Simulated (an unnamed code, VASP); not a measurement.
# One calculation of SiO2, two programs

```
Si O
1.0
     2.71959    0.00000    0.00000
    -1.35979    2.35523    0.00000
     0.00000    0.00000   32.00000
Si O
1 2
Direct
  0.00000 0.00000 0.50000
  0.33333 0.66667 0.53407
  0.33333 0.66667 0.46593
```

Alike in both runs: functional PBE; dispersion D3(BJ); k mesh 12 × 12 × 1; no spin polarisation.

The unnamed code relaxed the structure, and its values are those at the end. VASP's run is a single point on that final structure, the one shown.

|  | VASP | unnamed code |
| --- | --- | --- |
| version | VASP 6.6.1 | unnamed code |
| potentials or method | VASP PAW PBE potentials, release 64 (Si, O), cutoff 520 eV | scalar-relativistic, plane waves, PAW |
| occupations | methfessel-paxton of order 1, width 0.02 eV | methfessel-paxton of order 1, width 0.005 eV |
| valence electrons in the cell | 16 | 16 |

|  | VASP | unnamed code | unnamed code less VASP |
| --- | --- | --- | --- |
| gap on the k mesh at the Fermi level (eV) | 2.35 | 2.40 | +0.045 |
| rms of the force components (eV/Å) | 0.019 | 0.000 | -0.0194 |

The unnamed code's warnings: stress scf threshold loose.

Time and hardware:

- unnamed code: 12 s of wall time on 1 thread of an AMD EPYC 7R43 (Zen 3), started by `dft run input.yaml --threads 1 --pin off --max-ram 2560MiB --backend cpu --events-out ev --progress --plain --runs-dir out`.

Each run was timed once on a host shared with other jobs, which can slow it. The unnamed code's time covers its whole relaxation, of 3 steps. The unnamed code was a development build. These times show the scale of the cost.
